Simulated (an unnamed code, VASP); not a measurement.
## Two plane-wave programs on Ta3N4

INCAR

```
ALGO = Normal ; EDIFF = 1E-6
ENCUT = 520 ; GGA = PE
ISIF = 2 ; ISMEAR = 0
ISPIN = 2 ; LASPH = T
LCHARG = T ; LELF = T
LMAXMIX = 4 ; LORBIT = 11
LREAL = F ; LVHAR = T
LWAVE = F ; MAGMOM = 1 1 1 0 0 0 0
NBANDS = 40 ; NELM = 150
PREC = Accurate ; SIGMA = 0.1
```

The input KPOINTS:

```
k-points
0
Gamma
  4 4 4
```

File POSCAR:

```
Ta3N4
1.0
    4.2905000411      0.0000000000      0.0000000000
    0.0000000000      4.2905000411      0.0000000000
    0.0000000000      0.0000000000      5.5338027253
Ta N
3 4
Direct
    0.0000000000      0.0000000000      0.0000000000
    0.0000000000      0.0000000000      0.5000000000
    0.5000000000      0.5000000000      0.0000000000
    0.2443005611      0.2443005611      0.2479523438
    0.7556994389      0.7556994389      0.2479523438
    0.7556994389      0.2443005611      0.7520476562
    0.2443005611      0.7556994389      0.7520476562
```

Input for the unnamed code:

```yaml
crystal:
  lattice:
    - [4.2905000411, 0.0, 0.0]
    - [0.0, 4.2905000411, 0.0]
    - [0.0, 0.0, 5.5338027253]
  atoms:
    - { symbol: Ta, position: [0.0, 0.0, 0.0], spin: 1.0 }
    - { symbol: Ta, position: [0.0, 0.0, 0.5], spin: 1.0 }
    - { symbol: Ta, position: [0.5, 0.5, 0.0], spin: 1.0 }
    - { symbol: "N", position: [0.2443005611, 0.2443005611, 0.2479523438] }
    - { symbol: "N", position: [0.7556994389, 0.7556994389, 0.2479523438] }
    - { symbol: "N", position: [0.7556994389, 0.2443005611, 0.7520476562] }
    - { symbol: "N", position: [0.2443005611, 0.7556994389, 0.7520476562] }
basis:
  ecutwfc: 420
kpoints:
  mp_grid: { grid: [4, 4, 4] }
hamiltonian:
  xc: pbe
scf:
  occupations: { method: gaussian, width: 0.1 }
  lower_state_search: "off"
output:
  forces: true
  stress: true
  eigenvalues: true
  populations: true
magnetization:
  spin_polarized: true
```

Change from the starting cell: species swapped into the Ti4H3 type (P-42m, No. 111).

Alike in both runs: task single point; functional PBE; k mesh 4 × 4 × 4; occupations gaussian, width 0.1 eV; collinear spin.

|  | VASP | unnamed code |
| --- | --- | --- |
| version | VASP 6.6.1 | unnamed code |
| potentials or method | VASP PAW PBE potentials, release 64 (Ta_pv, N) | scalar-relativistic, plane waves, PAW |
| plane-wave cutoff (eV) | 520 | 420 |
| valence electrons in the cell | 53 | 59 |

|  | VASP | unnamed code | unnamed code less VASP |
| --- | --- | --- | --- |
| gap on the k mesh at the Fermi level (eV) | none | none | - |
| pressure (GPa) | 0.4 | -0.2 | -0.56 |
| traceless stress, the component that is largest in VASP (GPa) | 0.18 | -0.04 | -0.213 |
| rms of the force components (eV/Å) | 0.016 | 0.022 | +0.0058 |
| net moment per atom (μB) | 0.03 | 0.03 | +0.001 |
| size of the moment on the site where the two differ most (μB) | 0.05 | 0.03 | -0.024 |

Site moments also hang on the region over which each program counts them. Atom by atom the forces differ by 0.022 eV/Å (rms over components). A gap of «none» marks a metal or a gap that the smearing closes. VASP's potentials hold 53 valence electrons a cell and the unnamed code's 59, so a difference there can come from the potentials and not from the codes. The unnamed code's warnings: seeded moment not kept.

The k mesh is coarse, so the values compare programs but aren't converged. Neither program's run includes spin-orbit coupling.

Cost of the runs:

- unnamed code: 23 s of wall time on 1 thread of an Intel Xeon Platinum 8488C (Sapphire Rapids), started by `dft run input.yaml --threads 1 --pin off --max-ram 2560MiB --backend cpu --events-out ev --progress --plain --runs-dir out`.

Each run was timed once on a host shared with other jobs, which can slow it. A time includes anything else that the run computed. The unnamed code was a development build. These times show the scale of the cost.
